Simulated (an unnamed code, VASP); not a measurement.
# Hg in VASP and in the unnamed code

```
CELL_PARAMETERS angstrom
3.18036 0.00000 0.00000
0.00000 3.18036 0.00000
0.00000 0.00000 3.18036
ATOMIC_POSITIONS crystal
Hg 0.00000 0.00000 0.00000
```

Alike in both runs: functional PBE; k mesh 13 × 13 × 13; occupations fermi-dirac, width 0.05 eV; no spin polarisation.

The unnamed code relaxed the structure, and its values are those at the end. VASP's run is a single point on that final structure, the one shown.

|  | VASP | unnamed code |
| --- | --- | --- |
| version | VASP 6.6.1 | unnamed code |
| potentials or method | VASP PAW PBE potentials, release 64 (Hg), cutoff 520 eV | all-electron LAPW, non-relativistic |

VASP gave:

| Quantity | Value |
| --- | --- |
| pressure (GPa) | -0.6 |

Question: Which values does the unnamed code return?

Answer: Pressure (GPa): 0.0.

The unnamed code ran all-electron here, and VASP with PAW potentials.

Neither program's run includes spin-orbit coupling.

Cost of the runs:

|  | VASP | unnamed code |
| --- | --- | --- |
| wall time | not given | 29 s |
| run on | 1 core | 1 thread |
| processor | Intel Xeon Platinum 8488C (Sapphire Rapids) | Arm Neoverse V1 |
| launch command | `mpirun -np 1 vasp_std > vasp.out` | `dft run input.yaml --threads 1 --pin off --max-ram 3072MiB --backend cpu --events-out ev --progress --plain --runs-dir out` |

Each run was timed once on a host shared with other jobs, which can slow it. The unnamed code's time covers its whole relaxation, of 4 steps. The unnamed code was a development build.
